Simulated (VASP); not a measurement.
# HfO2: relaxation of the atoms with PBE+D3(BJ)

Slab: HfO2, a slab with vacuum.

```xyz
3
Lattice="3.0466 0.0000 0.0000 -1.5233 2.6384 0.0000 0.0000 0.0000 32.0000" Properties=species:S:1:pos:R:3 pbc="T T T"
Hf    0.0000    0.0000   16.0000
O     0.0000    1.7590   17.1657
O     0.0000    1.7590   14.8343
```

This cell differs from its parent crystal: biaxial strain -0.020.

- Program: VASP 6.6.1
- Task: relaxation of the atoms
- Functional: PBE
- Dispersion: D3(BJ)
- Potentials or basis: VASP PAW PBE potentials, release 64 (Hf_pv, O)
- Cutoff: 520 eV
- k mesh: 12 × 12 × 1
- Occupations: gaussian, width 0.02 eV
- Spin: no spin polarisation
- Dipole correction: yes
- Further INCAR settings: ALGO = Normal; EDIFF = 1e-07; NELMDL = -8; IBRION = 2; EDIFFG = -0.01; NSW = 60

- Energy gained by relaxing: 0.3 meV/atom
- Ionic steps: 3
- Band gap on the k mesh: 2.14 eV, indirect (least direct gap 2.26 eV)
- Dispersion energy per atom: -0.120 eV

Step by step:
| step | energy change (eV) | largest force (eV/Å) | pressure (GPa) |
| --- | --- | --- | --- |
| 1 | 0.0000 | 0.1501 | 1.04 |
| 2 | -0.0007 | 0.0560 | 0.89 |
| 3 | -0.0008 | 0.0003 | 0.93 |

Final structure:
```yaml
crystal:
  lattice:
    - [3.04661, 0.00000, 0.00000]
    - [-1.52331, 2.63844, 0.00000]
    - [0.00000, 0.00000, 32.00000]
  atoms:
    - { symbol: Hf, position: [0.00000, 0.00000, 0.50000] }
    - { symbol: O, position: [0.33333, 0.66667, 0.53659] }
    - { symbol: O, position: [0.33333, 0.66667, 0.46341] }
```

Levels at points of the mesh, in eV from the valence-band top:
```csv
k point,band 9,band 10,band 11,band 12,band 13,band 14
"(0.00, 0.00, 0.00)",-1.67,-1.67,-0.26,3.78,5.75,6.34
"(0.50, 0.00, 0.00)",-2.74,-1.42,-0.12,2.60,6.97,7.36
```

Run time: 4.7 min on 1 thread of Intel(R) Xeon(R) Platinum 8259CL CPU @ 2.50GHz (Skylake/Cascade Lake), on a shared host, peak memory 0.43 GiB.

Caveat: the cell differs from its parent crystal (biaxial strain -0.020); spin-orbit coupling is left out, which moves the levels of the heavy elements.
